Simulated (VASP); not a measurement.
# Si (Cmce) in VASP: single point with LDA

Aim: the single point of Si with LDA.

All numbers are computed with VASP 6.6.1; they aren't measurements. Logs are shortened: lines on timing, memory, paths and dates and some standing lists are left out, and cuts for length are marked.

## 1. The cell of the first run

Symmetry: Cmce, No. 64, orthorhombic system. Conventional cell: a = 8.750 Å, b = 5.155 Å, c = 5.183 Å, α = 90.00°, β = 90.00°, γ = 90.00°. Within 3.2 Å of Si (site symmetry m) lie 11 Si at 2.41 to 2.84 Å. Within 3.4 Å of Si (site symmetry 2) lie 10 Si at 2.60 to 2.84 Å.

## 2. Single point, LDA

Input file INCAR:

```
  PREC = Accurate
  ENCUT = 500
  EDIFF = 1E-6
  ISMEAR = 0
  SIGMA = 0.1
  LREAL = F
  LASPH = T
  NELM = 120
  ALGO = Normal
  ISIF = 2
  LWAVE = F
  LCHARG = T
  LELF = T
  LVHAR = T
  NBANDS = 26
  GGA_COMPAT = F
```

Input file KPOINTS:

```
regular mesh
0
Gamma
  4 4 4
```

Input file POSCAR:

```
Si
1.0
    4.3752220000     -2.5773440000      0.0000000000
    4.3752220000      2.5773440000      0.0000000000
    0.0000000000      0.0000000000      5.1830670000
Si
8
Direct
    0.6556200000      0.3443800000      0.8258700000
    0.3443800000      0.6556200000      0.1741300000
    0.8443800000      0.1556200000      0.3258700000
    0.1556200000      0.8443800000      0.6741300000
    0.7057150000      0.7057150000      0.5000000000
    0.2057150000      0.2057150000      0.0000000000
    0.2942850000      0.2942850000      0.5000000000
    0.7942850000      0.7942850000      0.0000000000
```

Potentials or basis: VASP PAW LDA potentials, release 64 (Si).

Run with:

```bash
$ cat potpaw_LDA.64/Si/POTCAR > POTCAR
$ mpirun -np 1 vasp_std > vasp.out
```

OUTCAR:

```text
PREC = Accurate
   ENCUT = 500
   EDIFF = 1E-6
   ISMEAR = 0
   LREAL = F
   LASPH = T
   NELM = 120
   ISIF = 2

 ion  position               nearest neighbor table
   1  0.656  0.344  0.826-   2 2.41   5 2.60   7 2.60   6 2.68   8 2.68   4 2.69   4 2.69   3 2.77
                             3 2.77   6 2.84   8 2.84
   2  0.344  0.656  0.174-   1 2.41   5 2.60   7 2.60   6 2.68   8 2.68   3 2.69   3 2.69   4 2.77
                             4 2.77   6 2.84   8 2.84
   3  0.844  0.156  0.326-   4 2.41   6 2.60   8 2.60   5 2.68   7 2.68   2 2.69   2 2.69   1 2.77
                             1 2.77   7 2.84   5 2.84
   4  0.156  0.844  0.674-   3 2.41   6 2.60   8 2.60   5 2.68   7 2.68   1 2.69   1 2.69   2 2.77
                             2 2.77   7 2.84   5 2.84
   5  0.706  0.706  0.500-   1 2.60   2 2.60   3 2.68   4 2.68   7 2.69   7 2.69   8 2.70   8 2.70
                             3 2.84   4 2.84
   6  0.206  0.206  0.000-   3 2.60   4 2.60   2 2.68   1 2.68   8 2.69   8 2.69   7 2.70   7 2.70
                             1 2.84   2 2.84
   7  0.294  0.294  0.500-   1 2.60   2 2.60   3 2.68   4 2.68   5 2.69   5 2.69   6 2.70   6 2.70
                             3 2.84   4 2.84
   8  0.794  0.794  0.000-   3 2.60   4 2.60   2 2.68   1 2.68   6 2.69   6 2.69   5 2.70   5 2.70
                             1 2.84   2 2.84

  LATTYP: Found a base centered orthorhombic cell.
 ALAT       =     5.1546880000
 B/A-ratio  =     1.6975700566
 C/A-ratio  =     1.0055054739

  Lattice vectors:

 A1 = (  -4.3752220000,  -2.5773440000,   0.0000000000)
 A2 = (   4.3752220000,  -2.5773440000,   0.0000000000)
 A3 = (   0.0000000000,   0.0000000000,   5.1830670000)

Analysis of symmetry for initial positions (statically):
=====================================================================
 Subroutine PRICEL returns:
 Original cell was already a primitive cell.

 Routine SETGRP: Setting up the symmetry group for a
 base centered orthorhombic supercell.

 Subroutine GETGRP returns: Found  8 space group operations
 (whereof  4 operations were pure point group operations)
 out of a pool of  8 trial point group operations.

The static configuration has the point symmetry C_2h.
 The point group associated with its full space group is D_2h.

Analysis of symmetry for dynamics (positions and initial velocities):
=====================================================================
 Subroutine PRICEL returns:
 Original cell was already a primitive cell.

 Routine SETGRP: Setting up the symmetry group for a
 base centered orthorhombic supercell.

 Subroutine GETGRP returns: Found  8 space group operations
 (whereof  4 operations were pure point group operations)
 out of a pool of  8 trial point group operations.

The dynamic configuration has the point symmetry C_2h.
 The point group associated with its full space group is D_2h.

 Subroutine INISYM returns: Found  8 space group operations
 (whereof  4 operations are pure point group operations),
 and found     1 'primitive' translations

----------------------------------------------------------------------------------------

                                     Primitive cell

  volume of cell :     116.8932

  direct lattice vectors                    reciprocal lattice vectors
     4.375222000 -2.577344000  0.000000000     0.114279915 -0.193998162  0.000000000
     4.375222000  2.577344000  0.000000000     0.114279915  0.193998162  0.000000000
     0.000000000  0.000000000  5.183067000     0.000000000  0.000000000  0.192935959

  length of vectors
     5.077919815  5.077919815  5.183067000     0.225155915  0.225155915  0.192935959

  position of ions in fractional coordinates (direct lattice)
     0.655620000  0.344380000  0.825870000
     0.344380000  0.655620000  0.174130000
     0.844380000  0.155620000  0.325870000
     0.155620000  0.844380000  0.674130000
     0.705715000  0.705715000  0.500000000
     0.205715000  0.205715000  0.000000000
     0.294285000  0.294285000  0.500000000
     0.794285000  0.794285000  0.000000000

  ion indices of the primitive-cell ions
   primitive index   ion index
                 1           1
                 2           2
                 3           3
                 4           4
                 5           5
                 6           6
                 7           7
                 8           8

----------------------------------------------------------------------------------------

 KPOINTS: regular mesh

Automatic generation of k-mesh.
 Grid dimensions read from file:
 generate k-points for:    4    4    4

 Generating k-lattice:

  Cartesian coordinates                     Fractional coordinates (reciprocal lattice)
     0.028569979 -0.048499541  0.000000000     0.250000000  0.000000000  0.000000000
     0.028569979  0.048499541  0.000000000     0.000000000  0.250000000  0.000000000
     0.000000000  0.000000000  0.048233990     0.000000000  0.000000000  0.250000000

  Length of vectors
     0.056288979  0.056288979  0.048233990

  Shift w.r.t. Gamma in fractional coordinates (k-lattice)
     0.000000000  0.000000000  0.000000000

 Subroutine IBZKPT returns following result:
 ===========================================

 Found     21 irreducible k-points:

 Following reciprocal coordinates:
            Coordinates               Weight
  0.000000  0.000000  0.000000      1.000000
  0.250000  0.000000  0.000000      4.000000
  0.500000  0.000000  0.000000      2.000000
  0.250000  0.250000  0.000000      2.000000
  0.500000  0.250000  0.000000      4.000000
 -0.250000  0.250000  0.000000      2.000000
[... 13 lines left out ...]
 -0.250000  0.250000  0.500000      2.000000
  0.500000  0.500000  0.500000      1.000000
   k-points           NKPTS =     21   k-points in BZ     NKDIM =     21   number of bands    NBANDS=     26
   number of dos      NEDOS =    301   number of ions     NIONS =      8
   total plane-waves  NPLWV =  64000
   dimension x,y,z NGX =    40 NGY =   40 NGZ =   40
   dimension x,y,z NGXF=    80 NGYF=   80 NGZF=   80
   ions per type =               8
   NGX,Y,Z   is equivalent  to a cutoff of  13.10, 13.10, 12.83 a.u.
   NGXF,Y,Z  is equivalent  to a cutoff of  26.19, 26.19, 25.66 a.u.
 SYSTEM =  unknown system
   PREC   = accura    normal or accurate (medium, high low for compatibility)
   ISTART =      0    job   : 0-new  1-cont  2-samecut
   ICHARG =      2    charge: 1-file 2-atom 10-const
   ISPIN  =      1    spin polarized calculation?
   LNONCOLLINEAR =      F non collinear calculations
   LSORBIT =      F    spin-orbit coupling
   LASPH  =      T    aspherical Exc in radial PAW
   ENCUT  =  500.0 eV  36.75 Ry    6.06 a.u.   9.26  9.26  9.45*2*pi/ulx,y,z
   NELM   =    120;   NELMIN=  2; NELMDL= -5     # of ELM steps
   EDIFF  = 0.1E-05   stopping-criterion for ELM
   LREAL  =      F    real-space projection
[... 7 lines left out ...]
   TEBEG  =    0.0;   TEEND  =   0.0 temperature during run
   PSTRESS=    0.0 pullay stress
   NELECT =      32.0000    total number of electrons
   NUPDOWN=      -1.0000    fix difference up-down
   EMIN   =  10.00;   EMAX   =-10.00  energy-range for DOS
   EFERMI =   0.00;   METHOD = LEGACY
   ISMEAR =     0;   SIGMA  =   0.10  broadening in eV -4-tet -1-fermi 0-gaus
   EFERMI_NEDOS =   21; number of points for ismear=-14 and -15
   IALGO  =     38    algorithm
   IMIX   =      4    mixing-type and parameters
     AMIX     =   0.40;   BMIX     =  1.00
     AMIX_MAG =   1.60;   BMIX_MAG =  1.00
  volume/ion in A,a.u.               =      14.61        98.60
  Fermi-wavevector in a.u.,A,eV,Ry     =   1.062988  2.008756 15.373816  1.129944
  Thomas-Fermi vector in A             =   2.198458
   LORBIT       =      0    0 simple, 1 ext, 2 COOP (PROOUT), +10 PAW based schemes
   GGA     = CA    functional components
   LHFCALC =     F    Hartree Fock is set to
   AEXX    =    0.0000 exact exchange contribution
   IVDW    =     0    specifies the selected vdW correction
   LEPSILON=     F    determine dielectric tensor
   LRPA    =     F    only Hartree local field effects (RPA)
 non-spin polarized calculation
 Gauss-broadening in eV      SIGMA  =   0.10
  energy-cutoff  :      500.00
  volume of cell :      116.89
 maximum number of plane-waves:      2986
 NGX is ok and might be reduce to    40

 number of electron      31.9999997 magnetization

 Free energy of the ion-electron system (eV)
  ---------------------------------------------------
  ext. energy  EPLUGINS =         0.00000000
  ---------------------------------------------------
  free energy    TOTEN  =       -44.84742033 eV

  energy without entropy =      -44.82940218  energy(sigma->0) =      -44.83841125

 E-fermi :   9.7625     XC(G=0): -11.1975

 val. band max:        9.7343955902   @ k =   0.0000   0.0000   0.2500
 cond. band min:       9.7758840250   @ k =   0.5000   0.2500   0.0000
 fundamental gap:      0.0414884348
 Fermi energy:         9.7624955184

 k-point     1 :       0.0000    0.0000    0.0000
  band No.  band energies     occupation
      1      -4.3819      2.00000
      2       0.6762      2.00000
      3       1.1686      2.00000
      4       2.2297      2.00000
      5       2.6088      2.00000
      6       2.7041      2.00000
[... 18 lines left out ...]
     25      16.2590      0.00000
     26      16.2667      0.00000

 k-point     2 :       0.2500    0.0000    0.0000
  band No.  band energies     occupation
      1      -3.9278      2.00000
      2      -0.3669      2.00000
      3       1.1213      2.00000
      4       1.5925      2.00000
      5       1.6005      2.00000
      6       1.6828      2.00000
[... 18 lines left out ...]
     25      16.2767      0.00000
[... 521 lines left out ...]
     25      14.7644      0.00000
     26      14.7644      0.00000

 k-point    21 :       0.5000    0.5000    0.5000
  band No.  band energies     occupation
      1      -1.5249      2.00000
      2      -1.5249      2.00000
      3      -0.7799      2.00000
      4      -0.7799      2.00000
      5       1.8594      2.00000
      6       1.8594      2.00000
[... 18 lines left out ...]
     25      13.0488      0.00000
     26      13.0488      0.00000

------------------------ aborting loop because EDIFF is reached ----------------------------------------

  FORCE on cell =-STRESS in cart. coord.  units (eV):
  Direction    XX          YY          ZZ          XY          YZ          ZX
  --------------------------------------------------------------------------------------
  -------------------------------------------------------------------------------------
  Total       -0.0464029     -2.8114618     -3.1220444      0.0000000     -0.0000000      0.0000000
  in kB       -0.6360134    -38.5348320    -42.7917809      0.0000000     -0.0000000      0.0000000
  external PRESSURE =     -27.3208754 kB  Pullay stress =       0.0000000 kB

 VOLUME and BASIS-vectors are now :
 -----------------------------------------------------------------------------
  energy-cutoff  :      500.00
  volume of cell :      116.89
      direct lattice vectors                 reciprocal lattice vectors
     4.375222000 -2.577344000  0.000000000     0.114279915 -0.193998162  0.000000000
     4.375222000  2.577344000  0.000000000     0.114279915  0.193998162  0.000000000
     0.000000000  0.000000000  5.183067000     0.000000000  0.000000000  0.192935959

 POSITION                                       TOTAL-FORCE (eV/Angst)
 -----------------------------------------------------------------------------------
      4.37522     -0.80217      4.28054         0.000000      0.019239     -0.009410
      4.37522      0.80217      0.90253         0.000000     -0.019239      0.009410
      4.37522     -1.77517      1.68901         0.000000     -0.019239     -0.009410
      4.37522      1.77517      3.49406         0.000000      0.019239      0.009410
      6.17532      0.00000      2.59153        -0.035159      0.000000      0.000000
      1.80010      0.00000      0.00000        -0.035159      0.000000      0.000000
      2.57512      0.00000      2.59153         0.035159      0.000000      0.000000
      6.95035      0.00000      0.00000         0.035159      0.000000      0.000000
 -----------------------------------------------------------------------------------
    total drift:                                0.000000      0.000000      0.000000

  FREE ENERGIE OF THE ION-ELECTRON SYSTEM (eV)
  ---------------------------------------------------
  free  energy   TOTEN  =       -44.8474203315 eV

  energy  without entropy=      -44.8294021783  energy(sigma->0) =      -44.83841125
```

Run time: 52 s. Hardware: 1 thread of Intel Xeon 8481C, shared host; peak memory 0.2 GiB.

Results:

```
Free energy            : -44.8474 eV
Pressure               : -2.7 GPa
Largest force          : 0.035 eV/Å
Band gap on the k mesh : zero (bands 16 and 17 overlap by 1.92 eV)
```

Forces on the atoms (eV/Å):
```
Si   0.000  0.019 -0.009
Si   0.000 -0.019  0.009
Si   0.000 -0.019 -0.009
Si   0.000  0.019  0.009
Si  -0.035  0.000  0.000
Si  -0.035  0.000  0.000
Si   0.035  0.000  0.000
Si   0.035  0.000  0.000
```

The gap in the log of VASP goes by the Fermi energy; the results here count the filled bands.